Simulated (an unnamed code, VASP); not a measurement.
TiS2: VASP beside the unnamed code

```xyz
3
Lattice="3.4618 0.0000 0.0000 -1.7309 2.9537 0.0000 0.0000 0.0000 5.7387" Properties=species:S:1:pos:R:3 pbc="T T T"
Ti    0.0000    0.0000    0.0000
S     0.0000    1.9735    1.3958
S     1.7309    0.9801    4.3429
```

Change from the starting cell: uniaxial_x strain +1.5%.

Alike in both runs: task single point; functional HSE06; k mesh 6 × 6 × 4; occupations fermi-dirac, width 0.02 eV; no spin polarisation.

|  | VASP | unnamed code |
| --- | --- | --- |
| version | VASP 6.6.1 | unnamed code |
| potentials or method | VASP PAW PBE potentials, release 64 (Ti_sv, S) | plane waves, PAW |
| plane-wave cutoff (eV) | 400 | 420 |
| valence electrons in the cell | 24 | 24 |

The unnamed code gave:

```
pressure (GPa)                                                : -0.9
traceless stress, the component that is largest in VASP (GPa) : -1.49
rms of the force components (eV/Å)                            : 0.110
```

Task: Which values does VASP return?

Result: Pressure (GPa): -1.3; traceless stress, the component that is largest in VASP (GPa): -1.52; rms of the force components (eV/Å): 0.108.

Atom by atom the forces differ by 0.002 eV/Å (rms over components). The unnamed code's warnings: stress exchange threshold loose, stress scf threshold loose.

How long it took:

- unnamed code: 6.4 min of wall time on 2 threads (processor not recorded), started by `dft run input.yaml --threads 2 --pin off --max-ram 2211MiB --backend cpu --events-out ev --progress --plain --runs-dir out`.

Each run was timed once on a shared host, so it is rough. A time includes anything else that the run computed. The unnamed code was a development build. These times show the scale of the cost.
